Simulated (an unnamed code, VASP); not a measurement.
One calculation of NaTe3As, two programs

```
CELL_PARAMETERS angstrom
5.10316 0.00000 0.00000
0.00000 5.10316 0.00000
0.00000 0.00000 5.10316
ATOMIC_POSITIONS crystal
Na 0.00000 0.00000 0.00000
Te 0.00000 0.50000 0.50000
Te 0.50000 0.00000 0.50000
Te 0.50000 0.50000 0.00000
As 0.50000 0.50000 0.50000
```

Alike in both runs: task relaxation of cell and atoms; functional PBE; k mesh 4 × 4 × 4; occupations gaussian, width 0.1 eV; no spin polarisation.

|  | VASP | unnamed code |
| --- | --- | --- |
| version | VASP 6.6.1 | unnamed code |
| potentials or method | VASP PAW PBE potentials, release 64 (Na_pv, Te, As) | scalar-relativistic, plane waves, PAW |
| plane-wave cutoff (eV) | 600 | 420 |
| valence electrons in the cell | 30 | 72 |

```csv
,VASP,unnamed code,unnamed code less VASP
"gap on the k mesh at the Fermi level, each at its own relaxed structure (eV)",none,none,-
relaxed volume (Å³/atom),34.66,34.49,-0.171
relaxed length of the cell vector where the two differ most in proportion (Å),5.575,5.566,-0.0092
```

A gap of «none» marks a metal or a gap that the smearing closes. VASP's potentials hold 30 valence electrons a cell and the unnamed code's 72, so a difference there can come from the potentials and not from the codes.

Neither program's run includes spin-orbit coupling. Noted on VASP's run: the volume moved by over 15 %.

How long it took:

|  | VASP | unnamed code |
| --- | --- | --- |
| wall time | not given | 21 s |
| run on | 1 core | 1 thread |
| processor | Intel Xeon 8259CL | Arm Neoverse V2 |
| launch command | `mpirun -np 1 vasp_std > vasp.out` | `dft run input.yaml --threads 1 --pin off --max-ram 2560MiB --backend cpu --events-out ev --progress --plain --runs-dir out` |

Each time is that of a single run on a shared host, so it is rough. The unnamed code's time covers its whole relaxation, of 5 steps. The unnamed code was a development build. These times show the scale of the cost.
